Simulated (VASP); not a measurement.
# SiNi3 (Pm-3m) in VASP: settings compared

The runs below take SiNi3 through single point, with PBE+D3(BJ), PBE, r2SCAN.

All numbers are computed with VASP 6.6.1; they aren't measurements. Logs are shortened: lines on timing, memory, paths and dates and some standing lists are left out, and cuts for length are marked.

**1. The cell of the first run**

It takes space group Pm-3m (No. 221, cubic). Conventional cell: a = 3.465 Å, b = 3.465 Å, c = 3.465 Å, α = 90.00°, β = 90.00°, γ = 90.00°. Ni (site symmetry 4/mmm) has 8 Ni at 2.45 Å and 4 Si at 2.45 Å within 3.2 Å. Si (site symmetry m-3m) has 12 Ni at 2.45 Å within 3.2 Å.

**2. Single point, PBE+D3(BJ), collinear spin, ferromagnetic start**

File INCAR:

```
PREC = Accurate
ENCUT = 690
EDIFF = 1E-6
ISMEAR = -1
SIGMA = 0.05
LREAL = False
LASPH = True
NELM = 200
ALGO = Normal
ISIF = 2
LWAVE = False
LCHARG = False
ISPIN = 2
MAGMOM = 1 1 1 0
LORBIT = 11
LMAXMIX = 4
GGA = PE
IVDW = 12
NBANDS = 41
GGA_COMPAT = False
```

File KPOINTS:

```
Automatic mesh
0
Gamma
  8 8 8
```

File POSCAR:

```
SiNi3
1.0
    3.4654470810      0.0000000000      0.0000000000
    0.0000000000      3.4654470810      0.0000000000
    0.0000000000      0.0000000000      3.4654470810
Ni Si
3 1
Direct
    0.5000000000      0.5000000000      0.0000000000
    0.5000000000      0.0000000000      0.5000000000
    0.0000000000      0.5000000000      0.5000000000
    0.0000000000      0.0000000000      0.0000000000
```

Potentials or basis: VASP PAW PBE potentials, release 64 (Ni_sv_GW, Si).

Run with:

```sh
> cat potpaw_PBE.64/Ni_sv_GW/POTCAR potpaw_PBE.64/Si/POTCAR > POTCAR
> mpirun -np 1 vasp_std > vasp.out
```

OUTCAR:

```text
PREC = Accurate
   ENCUT = 690
   EDIFF = 1E-6
   ISMEAR = -1
   LREAL = False
   LASPH = True
   NELM = 200
   ISIF = 2
   ISPIN = 2
   LORBIT = 11
   GGA = PE
   IVDW = 12
 IVDW          = 12

 ion  position               nearest neighbor table
   1  0.500  0.500  0.000-   2 2.45   3 2.45   4 2.45   2 2.45   3 2.45   2 2.45   4 2.45   2 2.45
                             3 2.45   4 2.45   3 2.45   4 2.45
   2  0.500  0.000  0.500-   1 2.45   3 2.45   4 2.45   1 2.45   4 2.45   1 2.45   3 2.45   1 2.45
                             3 2.45   4 2.45   4 2.45   3 2.45
   3  0.000  0.500  0.500-   1 2.45   2 2.45   4 2.45   1 2.45   4 2.45   2 2.45   4 2.45   4 2.45
                             1 2.45   2 2.45   1 2.45   2 2.45
   4  0.000  0.000  0.000-   1 2.45   2 2.45   3 2.45   2 2.45   3 2.45   1 2.45   3 2.45   3 2.45
                             1 2.45   2 2.45   2 2.45   1 2.45

  LATTYP: Found a simple cubic cell.
 ALAT       =     3.4654470810

  Lattice vectors:

 A1 = (   3.4654470810,   0.0000000000,   0.0000000000)
 A2 = (   0.0000000000,   3.4654470810,   0.0000000000)
 A3 = (   0.0000000000,   0.0000000000,   3.4654470810)

Analysis of symmetry for initial positions (statically):
=====================================================================
 Subroutine PRICEL returns:
 Original cell was already a primitive cell.

 Routine SETGRP: Setting up the symmetry group for a
 simple cubic supercell.

 Subroutine GETGRP returns: Found 48 space group operations
 (whereof 48 operations were pure point group operations)
 out of a pool of 48 trial point group operations.

The static configuration has the point symmetry O_h .

Analysis of symmetry for dynamics (positions and initial velocities):
=====================================================================
 Subroutine PRICEL returns:
 Original cell was already a primitive cell.

 Routine SETGRP: Setting up the symmetry group for a
 simple cubic supercell.

 Subroutine GETGRP returns: Found 48 space group operations
 (whereof 48 operations were pure point group operations)
 out of a pool of 48 trial point group operations.

The dynamic configuration has the point symmetry O_h .

Analysis of structural, dynamic, and magnetic symmetry:
=====================================================================
 Subroutine PRICEL returns:
 Original cell was already a primitive cell.

 Routine SETGRP: Setting up the symmetry group for a
 simple cubic supercell.

 Subroutine GETGRP returns: Found 48 space group operations
 (whereof 48 operations were pure point group operations)
 out of a pool of 48 trial point group operations.

The overall configuration has the point symmetry O_h .

 Subroutine INISYM returns: Found 48 space group operations
 (whereof 48 operations are pure point group operations),
 and found     1 'primitive' translations

----------------------------------------------------------------------------------------

                                     Primitive cell

  volume of cell :      41.6177

  direct lattice vectors                    reciprocal lattice vectors
     3.465447081  0.000000000  0.000000000     0.288563056  0.000000000  0.000000000
     0.000000000  3.465447081  0.000000000     0.000000000  0.288563056  0.000000000
     0.000000000  0.000000000  3.465447081     0.000000000  0.000000000  0.288563056

  length of vectors
     3.465447081  3.465447081  3.465447081     0.288563056  0.288563056  0.288563056

  position of ions in fractional coordinates (direct lattice)
     0.500000000  0.500000000  0.000000000
     0.500000000  0.000000000  0.500000000
     0.000000000  0.500000000  0.500000000
     0.000000000  0.000000000  0.000000000

  ion indices of the primitive-cell ions
   primitive index   ion index
                 1           1
                 2           2
                 3           3
                 4           4

----------------------------------------------------------------------------------------

 KPOINTS: Automatic mesh

[... 25 lines left out ...]
  0.125000  0.000000  0.000000      6.000000
  0.250000  0.000000  0.000000      6.000000
  0.375000  0.000000  0.000000      6.000000
  0.500000  0.000000  0.000000      3.000000
  0.125000  0.125000  0.000000     12.000000
[... 16 lines left out ...]
  0.375000  0.375000  0.125000     24.000000
  0.500000  0.375000  0.125000     24.000000
 [... further k-points ...]
   k-points           NKPTS =     35   k-points in BZ     NKDIM =     35   number of bands    NBANDS=     41
   number of dos      NEDOS =    301   number of ions     NIONS =      4
   total plane-waves  NPLWV =  27000
   dimension x,y,z NGX =    30 NGY =   30 NGZ =   30
   dimension x,y,z NGXF=    60 NGYF=   60 NGZF=   60
   ions per type =               3   1
   NGX,Y,Z   is equivalent  to a cutoff of  14.39, 14.39, 14.39 a.u.
   NGXF,Y,Z  is equivalent  to a cutoff of  28.78, 28.78, 28.78 a.u.
 SYSTEM =  unknown system
   PREC   = accura    normal or accurate (medium, high low for compatibility)
   ISTART =      0    job   : 0-new  1-cont  2-samecut
   ICHARG =      2    charge: 1-file 2-atom 10-const
   ISPIN  =      2    spin polarized calculation?
   LNONCOLLINEAR =      F non collinear calculations
   LSORBIT =      F    spin-orbit coupling
   LASPH  =      T    aspherical Exc in radial PAW
   ENCUT  =  690.0 eV  50.71 Ry    7.12 a.u.   7.42  7.42  7.42*2*pi/ulx,y,z
   NELM   =    200;   NELMIN=  2; NELMDL= -5     # of ELM steps
   EDIFF  = 0.1E-05   stopping-criterion for ELM
   LREAL  =      F    real-space projection
   EDIFFG = 0.1E-04   stopping-criterion for IOM
   NSW    =      0    number of steps for IOM
   IBRION =     -1    ionic relax: 0-MD 1-quasi-New 2-CG
   NFREE  =      0    steps in history (QN), initial steepest desc. (CG)
   ISIF   =      2    stress and relaxation
   ISYM   =      2    0-nonsym 1-usesym 2-fastsym
   POTIM  = 0.5000    time-step for ionic-motion
   TEBEG  =    0.0;   TEEND  =   0.0 temperature during run
   PSTRESS=    0.0 pullay stress
   NELECT =      58.0000    total number of electrons
   NUPDOWN=      -1.0000    fix difference up-down
   EMIN   =  10.00;   EMAX   =-10.00  energy-range for DOS
   EFERMI =   0.00;   METHOD = LEGACY
   ISMEAR =    -1;   SIGMA  =   0.05  broadening in eV -4-tet -1-fermi 0-gaus
   EFERMI_NEDOS =   21; number of points for ismear=-14 and -15
   IALGO  =     38    algorithm
   IMIX   =      4    mixing-type and parameters
     AMIX     =   0.40;   BMIX     =  1.00
     AMIX_MAG =   1.60;   BMIX_MAG =  1.00
  volume/ion in A,a.u.               =      10.40        70.21
  Fermi-wavevector in a.u.,A,eV,Ry     =   1.828626  3.455602 45.496155  3.343873
  Thomas-Fermi vector in A             =   2.883476
   LORBIT       =     11    0 simple, 1 ext, 2 COOP (PROOUT), +10 PAW based schemes
   GGA     = PE    functional components
   LHFCALC =     F    Hartree Fock is set to
   AEXX    =    0.0000 exact exchange contribution
   IVDW    =    12    specifies the selected vdW correction
   LEPSILON=     F    determine dielectric tensor
   LRPA    =     F    only Hartree local field effects (RPA)
 spin polarized calculation
  energy-cutoff  :      690.00
  volume of cell :       41.62
 maximum number of plane-waves:      1747
 NGX is ok and might be reduce to    30

 number of electron      57.9999966 magnetization      -0.0006568

 number of electron      57.9999966 magnetization       0.0008015

 Free energy of the ion-electron system (eV)
  ---------------------------------------------------
  ext. energy  EPLUGINS =         0.00000000
  ---------------------------------------------------
  free energy    TOTEN  =       -26.48427681 eV

  energy without entropy =      -26.46646740  energy(sigma->0) =      -26.47537210

 E-fermi :   9.9986     XC(G=0): -13.7722

 val. band max:        9.9393592619   @ k =   0.1250   0.1250   0.0000
 cond. band min:      10.0127468220   @ k =   0.5000   0.3750   0.3750
 fundamental gap:      0.0733875601
 Fermi energy:         9.9986224988

 spin component 1

 k-point     1 :       0.0000    0.0000    0.0000
  band No.  band energies     occupation
      1     -93.2819      1.00000
      2     -93.2411      1.00000
      3     -93.2411      1.00000
      4     -53.7607      1.00000
      5     -53.7607      1.00000
      6     -53.7607      1.00000
[... 1045 lines left out ...]
     40      25.1336      0.00000
     41      27.5644      0.00000

 [... further k-points ...]

 spin component 2

 k-point     1 :       0.0000    0.0000    0.0000
  band No.  band energies     occupation
      1     -93.2815      1.00000
      2     -93.2407      1.00000
      3     -93.2407      1.00000
      4     -53.7602      1.00000
      5     -53.7602      1.00000
      6     -53.7602      1.00000
[... 1045 lines left out ...]
     40      25.1336      0.00000
     41      27.4721      0.00000

 [... further k-points ...]

------------------------ aborting loop because EDIFF is reached ----------------------------------------

 Edisp (eV)   -2.04863

 E8    (eV) :    -0.8742

  FORCE on cell =-STRESS in cart. coord.  units (eV):
  Direction    XX          YY          ZZ          XY          YZ          ZX
  --------------------------------------------------------------------------------------
  -------------------------------------------------------------------------------------
  Total      -0.20103    -0.20103    -0.20103     0.00000     0.00000    -0.00000
  in kB      -7.73930    -7.73930    -7.73930     0.00000     0.00000    -0.00000
  external pressure =       -7.74 kB  Pullay stress =        0.00 kB

 VOLUME and BASIS-vectors are now :
 -----------------------------------------------------------------------------
  energy-cutoff  :      690.00
  volume of cell :       41.62
      direct lattice vectors                 reciprocal lattice vectors
     3.465447081  0.000000000  0.000000000     0.288563056  0.000000000  0.000000000
     0.000000000  3.465447081  0.000000000     0.000000000  0.288563056  0.000000000
     0.000000000  0.000000000  3.465447081     0.000000000  0.000000000  0.288563056

 POSITION                                       TOTAL-FORCE (eV/Angst)
 -----------------------------------------------------------------------------------
      1.73272      1.73272      0.00000         0.000000      0.000000      0.000000
      1.73272      0.00000      1.73272         0.000000      0.000000      0.000000
      0.00000      1.73272      1.73272         0.000000      0.000000      0.000000
      0.00000      0.00000      0.00000         0.000000      0.000000      0.000000
 -----------------------------------------------------------------------------------
    total drift:                                0.000000      0.000000     -0.000000

  FREE ENERGIE OF THE ION-ELECTRON SYSTEM (eV)
  ---------------------------------------------------
  free  energy   TOTEN  =       -28.5329028100 eV

  energy  without entropy=      -28.5150934007  energy(sigma->0) =      -28.52399811

 total charge

# of ion       s       p       d       f       tot
--------------------------------------------------
    1        2.236   6.356   7.870   0.005  16.468
    2        2.236   6.356   7.870   0.005  16.468
    3        2.236   6.356   7.870   0.005  16.468
    4        0.728   0.845   0.000   0.000   1.573
--------------------------------------------------
tot          7.437  19.912  23.610   0.016  50.976

 magnetization (x)

# of ion       s       p       d       f       tot
--------------------------------------------------
    1       -0.000  -0.000   0.000  -0.000   0.000
    2       -0.000  -0.000   0.000  -0.000   0.000
    3       -0.000  -0.000   0.000  -0.000   0.000
    4       -0.000  -0.000   0.000   0.000  -0.000
--------------------------------------------------
tot         -0.000  -0.000   0.001  -0.000   0.001
```

Wall time 3 min (1 thread of AMD EPYC 7R13 (Zen 3), shared host); peak memory 0.27 GiB.

Results:

| Quantity | Value |
| --- | --- |
| Free energy | -28.5329 eV |
| Pressure | -0.8 GPa |
| Band gap on the k mesh | zero (filled and empty bands overlap) |
| Net moment | 0.00 μB per cell |
| Valence electrons inside the program's atomic spheres | Ni 16.47; Si 1.57 |
| Dispersion energy per atom | -0.512 eV |

Caveat: the moments typed at the start vanished in this run.

**3. Single point, PBE, collinear spin, ferromagnetic start**

This run uses another cell than the first one, of 11.11 Å³/atom.

File INCAR:

```
SYSTEM = SiNi3
  ALGO = Normal
  EDIFF = 1E-6
  ENCUT = 690
  GGA = PE
  GGA_COMPAT = .FALSE.
  ISIF = 2
  ISMEAR = 0
  ISPIN = 2
  LASPH = .TRUE.
  LCHARG = .FALSE.
  LMAXMIX = 4
  LORBIT = 11
  LREAL = .FALSE.
  LWAVE = .FALSE.
  MAGMOM = 1 1 1 0
  NBANDS = 41
  NELM = 200
  PREC = Accurate
  SIGMA = 0.014
```

File KPOINTS:

```
k-points
0
G
  8 8 8
  0 0 0
```

File POSCAR:

```
SiNi3
1.0
    3.5420000000      0.0000000000      0.0000000000
    0.0000000000      3.5420000000      0.0000000000
    0.0000000000      0.0000000000      3.5420000000
Ni Si
3 1
Direct
    0.5000000000      0.5000000000      0.0000000000
    0.5000000000      0.0000000000      0.5000000000
    0.0000000000      0.5000000000      0.5000000000
    0.0000000000      0.0000000000      0.0000000000
```

Potentials or basis: VASP PAW PBE potentials, release 64 (Ni_sv_GW, Si).

Run with:

```sh
> cat potpaw_PBE.64/Ni_sv_GW/POTCAR potpaw_PBE.64/Si/POTCAR > POTCAR
> mpirun -np 1 vasp_std > vasp.out
```

OUTCAR:

```text
SYSTEM = SiNi3
   EDIFF = 1E-6
   ENCUT = 690
   GGA = PE
   ISIF = 2
   ISMEAR = 0
   ISPIN = 2
   LASPH = .TRUE.
   LORBIT = 11
   LREAL = .FALSE.
   NELM = 200
   PREC = Accurate

 ion  position               nearest neighbor table
   1  0.500  0.500  0.000-   2 2.50   3 2.50   4 2.50   2 2.50   3 2.50   2 2.50   4 2.50   2 2.50
                             3 2.50   4 2.50   3 2.50   4 2.50
   2  0.500  0.000  0.500-   1 2.50   3 2.50   4 2.50   1 2.50   4 2.50   1 2.50   3 2.50   1 2.50
[... 2352 lines left out ...]
     0.000000000  3.542000000  0.000000000     0.000000000  0.282326369  0.000000000
     0.000000000  0.000000000  3.542000000     0.000000000  0.000000000  0.282326369

 POSITION                                       TOTAL-FORCE (eV/Angst)
 -----------------------------------------------------------------------------------
      1.77100      1.77100      0.00000         0.000000      0.000000      0.000000
      1.77100      0.00000      1.77100         0.000000      0.000000      0.000000
      0.00000      1.77100      1.77100         0.000000      0.000000      0.000000
      0.00000      0.00000      0.00000         0.000000      0.000000      0.000000
 -----------------------------------------------------------------------------------
    total drift:                                0.000000      0.000000     -0.000000

  FREE ENERGIE OF THE ION-ELECTRON SYSTEM (eV)
  ---------------------------------------------------
  free  energy   TOTEN  =       -26.4918004719 eV

  energy  without entropy=      -26.4914882485  energy(sigma->0) =      -26.49164436

 total charge

# of ion       s       p       d       f       tot
--------------------------------------------------
    1        2.223   6.312   7.859   0.004  16.399
    2        2.223   6.312   7.859   0.004  16.399
    3        2.223   6.312   7.859   0.004  16.399
    4        0.728   0.805   0.000   0.000   1.533
--------------------------------------------------
tot          7.398  19.743  23.576   0.013  50.730

 magnetization (x)

# of ion       s       p       d       f       tot
--------------------------------------------------
    1       -0.000  -0.000   0.001  -0.000   0.001
    2       -0.000  -0.000   0.001  -0.000   0.001
    3       -0.000  -0.000   0.001  -0.000   0.001
    4       -0.000  -0.000   0.000   0.000  -0.000
--------------------------------------------------
tot         -0.000  -0.000   0.002  -0.000   0.002
```

Run time: 8.7 min. Hardware: 1 thread of AMD EPYC 7R43 (Zen 3), shared host; peak memory 0.26 GiB.

Results:

```yaml
Free_energy: -26.4918 eV
Pressure: -6.9 GPa
Band_gap_on_the_k_mesh: zero (filled and empty bands overlap)
Net_moment: 0.00 μB per cell
Valence_electrons_inside_the_program's_atomic_spheres: Ni 16.40; Si 1.53
```

Caveat: the cell stands under tension; the moments typed at the start vanished in this run.

(Continued in part 2 of 2.)

The gap in the log of VASP goes by the Fermi energy; the results here count the filled bands.